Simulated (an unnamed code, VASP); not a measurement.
# One calculation of HfB12, two programs

```
Hf B
1.0
    -3.01851    3.01851    2.66912
     3.01851   -3.01851    2.66912
     3.01851    3.01851   -2.66912
Hf B
1 12
Direct
  0.00000 0.00000 0.00000
  0.00000 0.50000 0.00000
  0.00000 0.00000 0.50000
  0.50000 0.50000 0.50000
  0.50000 0.00000 0.00000
  0.00000 0.63628 0.63628
  0.36372 0.00000 0.36372
  0.63628 0.00000 0.63628
  0.00000 0.36372 0.36372
  0.50000 0.73012 0.23012
  0.26988 0.50000 0.76988
  0.73012 0.50000 0.23012
  0.50000 0.26988 0.76988
```

Change from the starting cell: species swapped into the ScZn12 type (I4/mmm, No. 139).

Alike in both runs: functional PBE; k mesh 10 × 10 × 10; occupations gaussian, width 0.1 eV; no spin polarisation.

The unnamed code relaxed the structure, and its values are those at the end. VASP's run is a single point on that final structure, the one shown.

```csv
,VASP,unnamed code
version,VASP 6.6.1,unnamed code
potentials or method,"VASP PAW PBE potentials, release 64 (Hf_pv, B), cutoff 500 eV","scalar-relativistic, plane waves, PAW"
valence electrons in the cell,46,62
```

VASP gave:

* gap on the k mesh at the Fermi level (eV): none
* pressure (GPa): 0.0
* rms of the force components (eV/Å): 0.005

**Question.** What did the unnamed code give for the same quantities?

**Answer.** gap on the k mesh at the Fermi level (eV): none; pressure (GPa): 0.0; rms of the force components (eV/Å): 0.002.

A gap of «none» marks a metal or a gap that the smearing closes. VASP's potentials hold 46 valence electrons a cell and the unnamed code's 62, so a difference there can come from the potentials and not from the codes.

Spin-orbit coupling is off throughout.

Cost of the runs:

- unnamed code: 129 s of wall time on 1 thread of an Intel Xeon at 2.7 GHz, started by `dft run input.yaml --threads 1 --pin off --max-ram 2560MiB --backend cpu --events-out ev --progress --plain --runs-dir out`.

Each run was timed once on a host shared with other jobs, which can slow it. The unnamed code's time covers its whole relaxation, of 5 steps. The unnamed code was a development build.
